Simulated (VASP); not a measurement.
# MgCd2Te3 (I-4m2) in VASP: further runs, part 2 of 2

VASP 6.6.1.

**3. Single point, PBE**

The input, INCAR:

```
PREC = Accurate
ENCUT = 520
EDIFF = 1E-6
ISMEAR = 0
SIGMA = 0.01
LREAL = False
LASPH = True
NELM = 80
ALGO = Normal
ISIF = 2
LWAVE = False
LCHARG = False
GGA = PE
NBANDS = 31
```

The input, KPOINTS:

```
Automatic mesh
0
Gamma
  8 8 8
```

The input, POSCAR:

```
MgCd2Te3
1.0
   -2.3301121538      2.3301121538      9.8447611321
    2.3301121538     -2.3301121538      9.8447611321
    2.3301121538      2.3301121538     -9.8447611321
Mg Cd Te
1 2 3
Direct
    0.0000000000      0.0000000000      0.0000000000
    0.3344178161      0.3344178161      0.0000000000
    0.6655821839      0.6655821839      0.0000000000
    0.9192202886      0.4192202886      0.5000000000
    0.5807797114      0.0807797114      0.5000000000
    0.2500000000      0.7500000000      0.5000000000
```

Potentials or basis: VASP PAW PBE potentials, release 64 (Mg, Cd, Te).

On the command line:

```
> cat potpaw_PBE.64/Mg/POTCAR potpaw_PBE.64/Cd/POTCAR potpaw_PBE.64/Te/POTCAR > POTCAR
> mpirun -np 1 vasp_std > vasp.out
```

OUTCAR:

```text
PREC = Accurate
   ENCUT = 520
   EDIFF = 1E-6
   ISMEAR = 0
   LREAL = False
   LASPH = True
   NELM = 80
   ISIF = 2
   GGA = PE

 ion  position               nearest neighbor table
   1  0.000  0.000  0.000-   5 2.82   4 2.82   5 2.82   4 2.82
   2  0.334  0.334  0.000-   6 2.86   6 2.86   4 2.87   4 2.87
   3  0.666  0.666  0.000-   6 2.86   6 2.86   5 2.87   5 2.87
   4  0.919  0.419  0.500-   1 2.82   1 2.82   2 2.87   2 2.87
   5  0.581  0.081  0.500-   1 2.82   1 2.82   3 2.87   3 2.87
   6  0.250  0.750  0.500-   2 2.86   3 2.86   2 2.86   3 2.86

  LATTYP: Found a body centered tetragonal cell.
 ALAT       =     4.6602243076
 C/A-ratio  =     4.2250160002

  Lattice vectors:

 A1 = (  -2.3301121538,   2.3301121538,   9.8447611321)
 A2 = (   2.3301121538,  -2.3301121538,   9.8447611321)
 A3 = (   2.3301121538,   2.3301121538,  -9.8447611321)

Analysis of symmetry for initial positions (statically):
=====================================================================
 Subroutine PRICEL returns:
 Original cell was already a primitive cell.

 Routine SETGRP: Setting up the symmetry group for a
 body centered tetragonal supercell.

 Subroutine GETGRP returns: Found  8 space group operations
 (whereof  8 operations were pure point group operations)
 out of a pool of 16 trial point group operations.

The static configuration has the point symmetry D_2d.

Analysis of symmetry for dynamics (positions and initial velocities):
=====================================================================
 Subroutine PRICEL returns:
 Original cell was already a primitive cell.

 Routine SETGRP: Setting up the symmetry group for a
 body centered tetragonal supercell.

 Subroutine GETGRP returns: Found  8 space group operations
 (whereof  8 operations were pure point group operations)
 out of a pool of 16 trial point group operations.

The dynamic configuration has the point symmetry D_2d.

 Subroutine INISYM returns: Found  8 space group operations
 (whereof  8 operations are pure point group operations),
 and found     1 'primitive' translations

----------------------------------------------------------------------------------------

                                     Primitive cell

  volume of cell :     213.8055

  direct lattice vectors                    reciprocal lattice vectors
    -2.330112154  2.330112154  9.844761132     0.000000000  0.214581946  0.050788434
     2.330112154 -2.330112154  9.844761132     0.214581946  0.000000000  0.050788434
     2.330112154  2.330112154 -9.844761132     0.214581946  0.214581946  0.000000000

  length of vectors
    10.381626416 10.381626416 10.381626416     0.220510491  0.220510491  0.303464698

  position of ions in fractional coordinates (direct lattice)
     0.000000000  0.000000000  0.000000000
     0.334417816  0.334417816  0.000000000
     0.665582184  0.665582184  0.000000000
     0.919220289  0.419220289  0.500000000
     0.580779711  0.080779711  0.500000000
     0.250000000  0.750000000  0.500000000

  ion indices of the primitive-cell ions
   primitive index   ion index
                 1           1
                 2           2
                 3           3
                 4           4
                 5           5
                 6           6

[... 27 lines left out ...]
            Coordinates               Weight
  0.000000  0.000000  0.000000      1.000000
  0.125000 -0.000000  0.000000      8.000000
  0.250000 -0.000000  0.000000      8.000000
  0.375000 -0.000000  0.000000      8.000000
  0.500000 -0.000000  0.000000      4.000000
  0.125000  0.125000  0.000000      8.000000
[... 16 lines left out ...]
  0.250000  0.125000  0.125000     16.000000
  0.375000  0.125000  0.125000      8.000000
 [... further k-points ...]
   k-points           NKPTS =     59   k-points in BZ     NKDIM =     59   number of bands    NBANDS=     31
   number of dos      NEDOS =    301   number of ions     NIONS =      6
   total plane-waves  NPLWV = 512000
   dimension x,y,z NGX =    80 NGY =   80 NGZ =   80
   dimension x,y,z NGXF=   160 NGYF=  160 NGZF=  160
   ions per type =               1   2   3
   NGX,Y,Z   is equivalent  to a cutoff of  12.81, 12.81, 12.81 a.u.
   NGXF,Y,Z  is equivalent  to a cutoff of  25.62, 25.62, 25.62 a.u.
 SYSTEM =  unknown system
   PREC   = accura    normal or accurate (medium, high low for compatibility)
   ISTART =      0    job   : 0-new  1-cont  2-samecut
   ICHARG =      2    charge: 1-file 2-atom 10-const
   ISPIN  =      1    spin polarized calculation?
   LNONCOLLINEAR =      F non collinear calculations
   LSORBIT =      F    spin-orbit coupling
   LASPH  =      T    aspherical Exc in radial PAW
   ENCUT  =  520.0 eV  38.22 Ry    6.18 a.u.  19.30 19.30 19.30*2*pi/ulx,y,z
   NELM   =     80;   NELMIN=  2; NELMDL= -5     # of ELM steps
   EDIFF  = 0.1E-05   stopping-criterion for ELM
   LREAL  =      F    real-space projection
   EDIFFG = 0.1E-04   stopping-criterion for IOM
   NSW    =      0    number of steps for IOM
   IBRION =     -1    ionic relax: 0-MD 1-quasi-New 2-CG
   NFREE  =      0    steps in history (QN), initial steepest desc. (CG)
   ISIF   =      2    stress and relaxation
   ISYM   =      2    0-nonsym 1-usesym 2-fastsym
   POTIM  = 0.5000    time-step for ionic-motion
   TEBEG  =    0.0;   TEEND  =   0.0 temperature during run
   PSTRESS=    0.0 pullay stress
   NELECT =      44.0000    total number of electrons
   NUPDOWN=      -1.0000    fix difference up-down
   EMIN   =  10.00;   EMAX   =-10.00  energy-range for DOS
   EFERMI =   0.00;   METHOD = LEGACY
   ISMEAR =     0;   SIGMA  =   0.01  broadening in eV -4-tet -1-fermi 0-gaus
   EFERMI_NEDOS =   21; number of points for ismear=-14 and -15
   IALGO  =     38    algorithm
   IMIX   =      4    mixing-type and parameters
     AMIX     =   0.40;   BMIX     =  1.00
     AMIX_MAG =   1.60;   BMIX_MAG =  1.00
  volume/ion in A,a.u.               =      35.63       240.47
  Fermi-wavevector in a.u.,A,eV,Ry     =   0.966539  1.826494 12.710534  0.934198
  Thomas-Fermi vector in A             =   2.096349
   LORBIT       =      0    0 simple, 1 ext, 2 COOP (PROOUT), +10 PAW based schemes
   GGA     = PE    functional components
   LHFCALC =     F    Hartree Fock is set to
   AEXX    =    0.0000 exact exchange contribution
   IVDW    =     0    specifies the selected vdW correction
   LEPSILON=     F    determine dielectric tensor
   LRPA    =     F    only Hartree local field effects (RPA)
 non-spin polarized calculation
 Gauss-broadening in eV      SIGMA  =   0.01
  energy-cutoff  :      520.00
  volume of cell :      213.81
 maximum number of plane-waves:      5812
 NGX is ok and might be reduce to    80

 number of electron      44.0000004 magnetization

 Free energy of the ion-electron system (eV)
  ---------------------------------------------------
  ext. energy  EPLUGINS =         0.00000000
  ---------------------------------------------------
  free energy    TOTEN  =       -16.01737880 eV

  energy without entropy =      -16.01737880  energy(sigma->0) =      -16.01737880

 E-fermi :   1.8809     XC(G=0):  -8.1359

 val. band max:        1.7892783366   @ k =   0.0000   0.0000   0.0000
 cond. band min:       2.8845195939   @ k =   0.0000   0.0000   0.0000
 fundamental gap:      1.0952412574
 Fermi energy:         1.8808555801

 k-point     1 :       0.0000    0.0000    0.0000
  band No.  band energies     occupation
      1      -8.8320      2.00000
      2      -8.5106      2.00000
      3      -8.3210      2.00000
      4      -6.1202      2.00000
      5      -6.1202      2.00000
      6      -6.0537      2.00000
[... 805 lines left out ...]
     30       7.9045      0.00000
     31       8.0431      0.00000

 [... further k-points ...]
[... 5 lines left out ...]
  --------------------------------------------------------------------------------------
  -------------------------------------------------------------------------------------
  Total        0.0849209      0.0849209      0.0945310      0.0000000      0.0000000      0.0000000
  in kB        0.6363650      0.6363650      0.7083797      0.0000000      0.0000000      0.0000000
  external PRESSURE =       0.6603699 kB  Pullay stress =       0.0000000 kB

 VOLUME and BASIS-vectors are now :
 -----------------------------------------------------------------------------
  energy-cutoff  :      520.00
  volume of cell :      213.81
      direct lattice vectors                 reciprocal lattice vectors
    -2.330112154  2.330112154  9.844761132     0.000000000  0.214581946  0.050788434
     2.330112154 -2.330112154  9.844761132     0.214581946  0.000000000  0.050788434
     2.330112154  2.330112154 -9.844761132     0.214581946  0.214581946  0.000000000

 POSITION                                       TOTAL-FORCE (eV/Angst)
 -----------------------------------------------------------------------------------
      0.00000      0.00000      0.00000        -0.000000     -0.000000      0.000000
      0.00000      0.00000      6.58453        -0.000000     -0.000000     -0.000295
      0.00000      0.00000     13.10500        -0.000000     -0.000000      0.000295
      0.00000      2.33011      8.25425        -0.000000     -0.000000      0.016455
      0.00000      2.33011      1.59051         0.000000      0.000000     -0.016455
      2.33011      0.00000      4.92238        -0.000000     -0.000000      0.000000
 -----------------------------------------------------------------------------------
    total drift:                               -0.000001      0.000001     -0.000000

  FREE ENERGIE OF THE ION-ELECTRON SYSTEM (eV)
  ---------------------------------------------------
  free  energy   TOTEN  =       -16.0173788010 eV

  energy  without entropy=      -16.0173788010  energy(sigma->0) =      -16.01737880
```

Run time: 36 min. Hardware: 1 thread of Intel Xeon Platinum 8488C (Sapphire Rapids), shared host; peak memory 1.1 GiB.

Results:

```
Free energy            : -16.0174 eV
Pressure               : 0.1 GPa
Largest force          : 0.016 eV/Å
Band gap on the k mesh : 1.10 eV
```

Forces on the atoms (eV/Å):
```
Mg   0.000  0.000  0.000
Cd   0.000  0.000  0.000
Cd   0.000  0.000  0.000
Te   0.000  0.000  0.016
Te   0.000  0.000 -0.016
Te   0.000  0.000  0.000
```

Caveat: spin-orbit coupling is left out, which moves the levels of the heavy elements. A k mesh can miss the band edges.
